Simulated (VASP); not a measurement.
# LuB2Os2 (P1) in VASP: single point with PBE

Aim: the single point of LuB2Os2 with PBE.

All numbers are computed with VASP 6.6.1; they aren't measurements. Logs are shortened: lines on timing, memory, paths and dates and some standing lists are left out, and cuts for length are marked.

### Step 1. The cell of the first run

The typed cell holds 5 atoms: a = 3.865 Å, b = 3.865 Å, c = 5.257 Å, α = 68.43°, β = 68.43°, γ = 90.00°.

### Step 2. Single point, PBE

The input, INCAR:

```
ALGO     = Normal         # electronic algorithm
EDIFF    = 1E-6           # SCF threshold, eV
ENCUT    = 520            # plane-wave cutoff, eV
GGA      = PE             # functional
ISIF     = 2              # what is computed and relaxed
ISMEAR   = 1              # smearing method
LASPH    = True           # aspherical terms in the spheres
LCHARG   = True           # write CHGCAR
LELF     = True           # ELF
LREAL    = False          # projectors in reciprocal space
LVHAR    = True         
LWAVE    = False          # write WAVECAR
NBANDS   = 32             # bands
NELM     = 60             # most SCF steps
PREC     = Accurate       # precision mode
SIGMA    = 0.15           # smearing width, eV
```

The input, KPOINTS:

```
k-points
0
Gamma
  4 4 3
```

The input, POSCAR:

```
LuB2Os2
1.0
    0.0000000000      3.8648160000      0.0000000000
    3.8648160000      0.0000000000      0.0000000000
    1.9324080000      1.9324080000     -4.4905480000
Os Lu B
2 1 2
Direct
    0.7441863188      0.2440163236      0.5183231534
    0.2519717552      0.7631544351      0.5049029651
    0.0157517333     -0.0013613712     -0.0347543329
    0.4170494370      0.4102478195      0.2350330071
    0.5703122624      0.6212717388      0.7987811287
```

Potentials or basis: VASP PAW PBE potentials, release 64 (Os, Lu, B).

On the command line:

```
$ cat potpaw_PBE.64/Os/POTCAR potpaw_PBE.64/Lu/POTCAR potpaw_PBE.64/B/POTCAR > POTCAR
$ mpirun -np 1 vasp_std > vasp.out
```

OUTCAR:

```text
EDIFF = 1E-6
   ENCUT = 520
   GGA = PE
   ISIF = 2
   ISMEAR = 1
   LASPH = True
   LREAL = False
   NELM = 60
   PREC = Accurate

 ion  position               nearest neighbor table
   1  0.744  0.244  0.518-   4 2.22   5 2.25   5 2.37   4 2.42   2 2.70   2 2.70   2 2.76   2 2.77
                             3 2.77   3 2.80   3 3.10   3 3.20
   2  0.252  0.763  0.505-   5 2.23   4 2.24   4 2.32   5 2.45   1 2.70   1 2.70   3 2.74   1 2.76
                             1 2.77   3 2.92   3 3.09   3 3.12
   3  0.016  0.999  0.965-   5 2.65   2 2.74   1 2.77   4 2.78   1 2.80   5 2.81   5 2.87   2 2.92
                             4 2.97   2 3.09   1 3.10   2 3.12   1 3.20
   4  0.417  0.410  0.235-   5 1.98   1 2.22   2 2.24   2 2.32   1 2.42   3 2.78   3 2.97
   5  0.570  0.621  0.799-   4 1.98   2 2.23   1 2.25   1 2.37   2 2.45   3 2.65   3 2.81   3 2.87

  LATTYP: Found a body centered tetragonal cell.
 ALAT       =     3.8648160000
 C/A-ratio  =     2.3238094647

  Lattice vectors:

 A1 = (  -1.9324080000,   1.9324080000,   4.4905480000)
 A2 = (   1.9324080000,  -1.9324080000,   4.4905480000)
 A3 = (   1.9324080000,   1.9324080000,  -4.4905480000)

Analysis of symmetry for initial positions (statically):
=====================================================================
 Subroutine PRICEL returns:
 Original cell was already a primitive cell.

 Routine SETGRP: Setting up the symmetry group for a
 body centered tetragonal supercell.

 Subroutine GETGRP returns: Found  1 space group operations
 (whereof  1 operations were pure point group operations)
 out of a pool of 16 trial point group operations.

The static configuration has the point symmetry C_1 .

Analysis of symmetry for dynamics (positions and initial velocities):
=====================================================================
 Subroutine PRICEL returns:
 Original cell was already a primitive cell.

 Routine SETGRP: Setting up the symmetry group for a
 body centered tetragonal supercell.

 Subroutine GETGRP returns: Found  1 space group operations
 (whereof  1 operations were pure point group operations)
 out of a pool of 16 trial point group operations.

The dynamic configuration has the point symmetry C_1 .

 Subroutine INISYM returns: Found  1 space group operations
 (whereof  1 operations are pure point group operations),
 and found     1 'primitive' translations

----------------------------------------------------------------------------------------

                                     Primitive cell

  volume of cell :      67.0744

  direct lattice vectors                    reciprocal lattice vectors
     0.000000000  3.864816000  0.000000000     0.000000000  0.258744530  0.111344985
     3.864816000  0.000000000  0.000000000     0.258744530  0.000000000  0.111344985
     1.932408000  1.932408000 -4.490548000     0.000000000  0.000000000 -0.222689970

  length of vectors
     3.864816000  3.864816000  5.256750203     0.281684997  0.281684997  0.222689970

  position of ions in fractional coordinates (direct lattice)
     0.744186319  0.244016324  0.518323153
     0.251971755  0.763154435  0.504902965
     0.015751733  0.998638629  0.965245667
     0.417049437  0.410247820  0.235033007
     0.570312262  0.621271739  0.798781129

  ion indices of the primitive-cell ions
   primitive index   ion index
                 1           1
                 2           2
                 3           3
                 4           4
                 5           5

----------------------------------------------------------------------------------------

 KPOINTS: k-points

Automatic generation of k-mesh.
 Grid dimensions read from file:
 generate k-points for:    4    4    3

 Generating k-lattice:

  Cartesian coordinates                     Fractional coordinates (reciprocal lattice)
     0.000000000  0.064686133  0.027836246     0.250000000  0.000000000 -0.000000000
     0.064686133  0.000000000  0.027836246     0.000000000  0.250000000 -0.000000000
     0.000000000  0.000000000 -0.074229990     0.000000000  0.000000000  0.333333333

  Length of vectors
     0.070421249  0.070421249  0.074229990

  Shift w.r.t. Gamma in fractional coordinates (k-lattice)
     0.000000000  0.000000000  0.000000000

 -----------------------------------------------------------------------------
|                                                                             |
|           W    W    AA    RRRRR   N    N  II  N    N   GGGG   !!!           |
|           W    W   A  A   R    R  NN   N  II  NN   N  G    G  !!!           |
|           W    W  A    A  R    R  N N  N  II  N N  N  G       !!!           |
|           W WW W  AAAAAA  RRRRR   N  N N  II  N  N N  G  GGG   !            |
|           WW  WW  A    A  R   R   N   NN  II  N   NN  G    G                |
|           W    W  A    A  R    R  N    N  II  N    N   GGGG   !!!           |
|                                                                             |
|     Your reciprocal lattice and k-lattice belong to different lattice       |
|     classes:                                                                |
|                                                                             |
|        The reciprocal lattice is body-centered tetragonal,                  |
|        whereas your k-lattice is base-centered monoclinic.                  |
|                                                                             |
|     Results are often still useful ...                                      |
|                                                                             |
 -----------------------------------------------------------------------------

 WARNING: IBZKPT: internal override: KBLOWUP is changed to .FALSE.
      ... skipping the blow-up phase ...

 Subroutine IBZKPT returns following result:
 ===========================================

 Found     26 irreducible k-points:

 Following reciprocal coordinates:
            Coordinates               Weight
  0.000000  0.000000  0.000000      1.000000
  0.250000  0.000000  0.000000      2.000000
  0.500000  0.000000  0.000000      1.000000
  0.000000  0.250000  0.000000      2.000000
  0.250000  0.250000  0.000000      2.000000
  0.500000  0.250000  0.000000      2.000000
[... 16 lines left out ...]
  0.000000 -0.250000  0.333333      2.000000
  0.250000 -0.250000  0.333333      2.000000
 [... further k-points ...]
   k-points           NKPTS =     26   k-points in BZ     NKDIM =     26   number of bands    NBANDS=     32
   number of dos      NEDOS =    301   number of ions     NIONS =      5
   total plane-waves  NPLWV =  36000
   dimension x,y,z NGX =    30 NGY =   30 NGZ =   40
   dimension x,y,z NGXF=    60 NGYF=   60 NGZF=   80
   ions per type =               2   1   2
   NGX,Y,Z   is equivalent  to a cutoff of  12.90, 12.90, 12.65 a.u.
   NGXF,Y,Z  is equivalent  to a cutoff of  25.81, 25.81, 25.30 a.u.
 SYSTEM =  unknown system
   PREC   = accura    normal or accurate (medium, high low for compatibility)
   ISTART =      0    job   : 0-new  1-cont  2-samecut
   ICHARG =      2    charge: 1-file 2-atom 10-const
   ISPIN  =      1    spin polarized calculation?
   LNONCOLLINEAR =      F non collinear calculations
   LSORBIT =      F    spin-orbit coupling
   LASPH  =      T    aspherical Exc in radial PAW
   ENCUT  =  520.0 eV  38.22 Ry    6.18 a.u.   7.19  7.19  9.77*2*pi/ulx,y,z
   NELM   =     60;   NELMIN=  2; NELMDL= -5     # of ELM steps
   EDIFF  = 0.1E-05   stopping-criterion for ELM
   LREAL  =      F    real-space projection
   EDIFFG = 0.1E-04   stopping-criterion for IOM
   NSW    =      0    number of steps for IOM
   IBRION =     -1    ionic relax: 0-MD 1-quasi-New 2-CG
   NFREE  =      0    steps in history (QN), initial steepest desc. (CG)
   ISIF   =      2    stress and relaxation
   ISYM   =      2    0-nonsym 1-usesym 2-fastsym
   POTIM  = 0.5000    time-step for ionic-motion
   TEBEG  =    0.0;   TEEND  =   0.0 temperature during run
   PSTRESS=    0.0 pullay stress
   NELECT =      47.0000    total number of electrons
   NUPDOWN=      -1.0000    fix difference up-down
   EMIN   =  10.00;   EMAX   =-10.00  energy-range for DOS
   EFERMI =   0.00;   METHOD = LEGACY
   ISMEAR =     1;   SIGMA  =   0.15  broadening in eV -4-tet -1-fermi 0-gaus
   EFERMI_NEDOS =   21; number of points for ismear=-14 and -15
   IALGO  =     38    algorithm
   IMIX   =      4    mixing-type and parameters
     AMIX     =   0.40;   BMIX     =  1.00
     AMIX_MAG =   1.60;   BMIX_MAG =  1.00
  volume/ion in A,a.u.               =      13.41        90.53
  Fermi-wavevector in a.u.,A,eV,Ry     =   1.454081  2.747814 28.767480  2.114350
  Thomas-Fermi vector in A             =   2.571273
   LORBIT       =      0    0 simple, 1 ext, 2 COOP (PROOUT), +10 PAW based schemes
   GGA     = PE    functional components
   LHFCALC =     F    Hartree Fock is set to
   AEXX    =    0.0000 exact exchange contribution
   IVDW    =     0    specifies the selected vdW correction
   LEPSILON=     F    determine dielectric tensor
   LRPA    =     F    only Hartree local field effects (RPA)
 non-spin polarized calculation
 Methfessel and Paxton  Order N= 1 SIGMA  =   0.15
  energy-cutoff  :      520.00
  volume of cell :       67.07
 maximum number of plane-waves:      1834
 NGX is ok and might be reduce to    30
   NGX = 15   NGY = 15   NGZ = 19

 number of electron      46.9999996 magnetization

 Free energy of the ion-electron system (eV)
  ---------------------------------------------------
  ext. energy  EPLUGINS =         0.00000000
  ---------------------------------------------------
  free energy    TOTEN  =       -41.42121553 eV

  energy without entropy =      -41.41913010  energy(sigma->0) =      -41.42052039

 E-fermi :   5.9777     XC(G=0): -12.6819

 val. band max:        5.9631216972   @ k =   0.2500   0.2500   0.0000
 cond. band min:       6.0119454028   @ k =  -0.2500   0.2500   0.3333
 fundamental gap:      0.0488237056
 Fermi energy:         5.9777330994

 k-point     1 :       0.0000    0.0000    0.0000
  band No.  band energies     occupation
      1     -49.4144      2.00000
      2     -20.1716      2.00000
      3     -20.1507      2.00000
      4     -20.1291      2.00000
      5      -4.9180      2.00000
      6      -1.5987      2.00000
[... 24 lines left out ...]
     31      10.8371      0.00000
     32      11.6033      0.00000

 k-point     2 :       0.2500    0.0000    0.0000
  band No.  band energies     occupation
      1     -49.4131      2.00000
      2     -20.1982      2.00000
      3     -20.1680      2.00000
      4     -20.1305      2.00000
      5      -4.0852      2.00000
      6      -1.3939      2.00000
[... 24 lines left out ...]
     31      12.6342      0.00000
     32      12.9639      0.00000

 k-point     3 :       0.5000    0.0000    0.0000
  band No.  band energies     occupation
      1     -49.4119      2.00000
      2     -20.2474      2.00000
      3     -20.1652      2.00000
      4     -20.1278      2.00000
      5      -2.7888      2.00000
      6      -1.4482      2.00000
[... 24 lines left out ...]
     31      11.9491      0.00000
     32      12.4804      0.00000

 k-point     4 :       0.0000    0.2500    0.0000
  band No.  band energies     occupation
      1     -49.4132      2.00000
      2     -20.2130      2.00000
      3     -20.1504      2.00000
      4     -20.1325      2.00000
      5      -4.0711      2.00000
      6      -1.3918      2.00000
[... 654 lines left out ...]
     31      12.1223      0.00000
     32      12.8920      0.00000

 k-point    23 :       0.0000   -0.2500    0.3333
  band No.  band energies     occupation
      1     -49.4127      2.00000
      2     -20.2127      2.00000
      3     -20.1613      2.00000
      4     -20.1331      2.00000
      5      -2.9323      2.00000
      6      -2.5903      2.00000
[... 24 lines left out ...]
     31      11.3684      0.00000
     32      11.8622      0.00000

 k-point    24 :       0.2500   -0.2500    0.3333
  band No.  band energies     occupation
      1     -49.4118      2.00000
      2     -20.2056      2.00000
      3     -20.1908      2.00000
      4     -20.1443      2.00000
      5      -3.0362      2.00000
      6      -1.8480      2.00000
[... 24 lines left out ...]
     31      11.3557      0.00000
     32      12.9514      0.00000

 [... further k-points ...]
[... 5 lines left out ...]
  --------------------------------------------------------------------------------------
  -------------------------------------------------------------------------------------
  Total       -2.7403187     -2.3991573      0.5514553     -0.3536765     -0.3379930     -0.5898154
  in kB      -65.4567859    -57.3076139     13.1723705     -8.4481137     -8.0734889    -14.0886595
  external PRESSURE =     -36.5306764 kB  Pullay stress =       0.0000000 kB

 VOLUME and BASIS-vectors are now :
 -----------------------------------------------------------------------------
  energy-cutoff  :      520.00
  volume of cell :       67.07
      direct lattice vectors                 reciprocal lattice vectors
     0.000000000  3.864816000  0.000000000     0.000000000  0.258744530  0.111344985
     3.864816000  0.000000000  0.000000000     0.258744530  0.000000000  0.111344985
     1.932408000  1.932408000 -4.490548000     0.000000000  0.000000000 -0.222689970

 POSITION                                       TOTAL-FORCE (eV/Angst)
 -----------------------------------------------------------------------------------
      1.94469      3.87776     -2.32755         0.150687      0.604341      1.481208
      3.92513      1.94950     -2.26729        -0.087437     -0.689596      0.666371
      5.72480      1.92613     -4.33448         0.819756     -0.086823     -2.386577
      2.03971      2.06600     -1.05543        -0.302832     -0.849714     -0.336569
      3.94467      3.74772     -3.58696        -0.580174      1.021792      0.575567
 -----------------------------------------------------------------------------------
    total drift:                               -0.000230     -0.000378     -0.000648

  FREE ENERGIE OF THE ION-ELECTRON SYSTEM (eV)
  ---------------------------------------------------
  free  energy   TOTEN  =       -41.4212155274 eV

  energy  without entropy=      -41.4191301038  energy(sigma->0) =      -41.42052039
```

It took 73 s on 1 thread of Intel Xeon Platinum 8259CL at 2.50GHz (Skylake/Cascade Lake), shared host; peak memory 0.23 GiB.

Results:

```yaml
Free_energy: -41.4212 eV
Pressure: -3.7 GPa
Largest_force: 2.525 eV/Å
```

Forces on the atoms (eV/Å):
```
Os   0.151  0.604  1.481
Os  -0.087 -0.690  0.666
Lu   0.820 -0.087 -2.387
B   -0.303 -0.850 -0.337
B   -0.580  1.022  0.576
```

Levels at points of the mesh, in eV from the Fermi level:
| k point | band 20 | band 21 | band 22 | band 23 | band 24 | band 25 | band 26 | band 27 | band 28 | band 29 |
| --- | --- | --- | --- | --- | --- | --- | --- | --- | --- | --- |
| (0.00, 0.00, 0.00) | -1.10 | -0.77 | -0.53 | -0.04 | 0.12 | 0.73 | 1.45 | 3.33 | 3.56 | 3.83 |
| (0.50, 0.00, 0.00) | -2.56 | -2.05 | -1.74 | -1.36 | -0.75 | 0.31 | 1.92 | 3.52 | 4.21 | 4.89 |
| (0.00, 0.50, 0.00) | -2.44 | -1.80 | -1.63 | -1.28 | -0.98 | 0.54 | 1.51 | 3.77 | 4.47 | 5.22 |
| (0.50, 0.50, 0.00) | -2.35 | -1.82 | -1.64 | -0.36 | -0.33 | 0.10 | 0.43 | 3.33 | 3.92 | 4.98 |

Caveat: the k points lie up to 0.47 Å⁻¹ apart; spin-orbit coupling is left out, which moves the levels of the heavy elements; forces of over 1 eV/Å act on the atoms, so gaps and moduli don't describe the material at rest.
